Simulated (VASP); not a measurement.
Wanted: the native input for a VASP 6.6.1 run.

* Task: electric field gradients
* Functional: PBE
* Potentials or basis: VASP PAW PBE potentials, release 64 (Si, Mo_sv)
* Cutoff: 400 eV
* k mesh: 16 × 16 × 16
* Occupations: fermi-dirac, width 0.08 eV
* Spin: non-collinear spin, zero start, spin-orbit coupling
* Starting moments: [[0.0, 0.0, 0.0], [0.0, 0.0, 0.0], [0.0, 0.0, 0.0]] μB
* Dipole correction: no
* Further INCAR settings: ALGO = Normal; EDIFF = 1e-08; NBANDS = 35

The structure of Si2Mo lies in POSCAR:

```
Si2Mo
1.0
   -1.6000000000      1.6000000000      3.9305000000
    1.6000000000     -1.6000000000      3.9305000000
    1.6000000000      1.6000000000     -3.9305000000
Si Mo
2 1
Direct
    0.3330000000      0.3330000000      0.0000000000
    0.6670000000      0.6670000000      0.0000000000
    0.0000000000      0.0000000000      0.0000000000
```

One way to write it, as run:

INCAR

```
  PREC = Accurate
  ENCUT = 400
  EDIFF = 1E-8
  ISMEAR = -1
  SIGMA = 0.08
  LREAL = F
  LASPH = T
  NELM = 200
  ALGO = Normal
  ISIF = 2
  LWAVE = F
  LCHARG = F
  LNONCOLLINEAR = T
  MAGMOM = 0 0 0 0 0 0 0 0 0
  LORBIT = 11
  LSORBIT = T
  GGA_COMPAT = F
  LORBMOM = T
  LMAXMIX = 4
  GGA = PE
  LEFG = T
  NBANDS = 35
  KPAR = 4
```

KPOINTS

```
Automatic mesh
0
Gamma
  16 16 16
```

Potentials or basis: VASP PAW PBE potentials, release 64 (Si, Mo_sv).

Launch:

```sh
$ cat potpaw_PBE.64/Si/POTCAR potpaw_PBE.64/Mo_sv/POTCAR > POTCAR
$ mpirun -np 4 vasp_ncl > vasp.out
```

Results of the run:

```
Pressure                                              : 2.0 GPa
Largest force                                         : 0.274 eV/Å
Net moment                                            : 0.00 μB per cell
Largest electric field gradient by atom               : Si -11.8; Mo -57.6 V/Å²
Valence electrons inside the program's atomic spheres : Si 1.62; Mo 12.67
```

Caveat: without QUAD_EFG the Cq values of the log hold for a quadrupole moment of 1 mb, not for the nuclei.

Run time: 7.3 min on 4 MPI ranks on AMD EPYC 7R13 Processor (Zen 3), on a shared host, peak memory 0.6 GiB a rank.
